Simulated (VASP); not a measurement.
Te: single point with PBEsol

Crystal: Te.

```xyz
3
Lattice="3.8203 -2.1482 0.0000 3.8203 2.1482 0.0000 -0.0943 0.0000 5.9761" Properties=species:S:1:pos:R:3 pbc="T T T"
Te    0.0000    0.0000    0.0000
Te    2.3324    0.0000    2.0248
Te    5.2139    0.0000    3.9513
```

```json
{
  "Program": "VASP 6.6.1",
  "Task": "single point",
  "Functional": "PBEsol",
  "Potentials or basis": "VASP PAW PBE potentials, release 64 (Te)",
  "Cutoff": "520 eV",
  "k mesh": "7 × 7 × 5",
  "Occupations": "fermi-dirac, width 0.05 eV",
  "Spin": "non-collinear spin, zero start, spin-orbit coupling",
  "Starting moments": "[[0.0, 0.0, 0.0], [0.0, 0.0, 0.0], [0.0, 0.0, 0.0]] μB",
  "Dipole correction": "no",
  "Further INCAR settings": "ALGO = Normal; EDIFF = 1e-06; NBANDS = 31"
}
```

The pressure is -1.6 GPa, the largest force is 0.122 eV/Å and the net moment is 0.00 μB per cell. The valence electrons inside the program's atomic spheres are Te 3.26.

Forces on the atoms (eV/Å):
```
Te   0.000  0.000  0.000
Te   0.110  0.000 -0.053
Te  -0.110  0.000  0.053
```

Stress tensor (GPa, compression positive):
```
-1.64  0.00  0.02
 0.00 -1.48  0.00
 0.02  0.00 -1.55
```

Moments on the atoms (μB; x, y, z):
```
Te  0.00 0.00 0.00
Te  0.00 0.00 0.00
Te  0.00 0.00 0.00
```

It took 13 min on 1 thread of Intel Xeon 8259CL, with other jobs on the host, peak memory 0.62 GiB.

Caveat: the PAW data sets were made with another functional, which shifts forces and pressure a little.
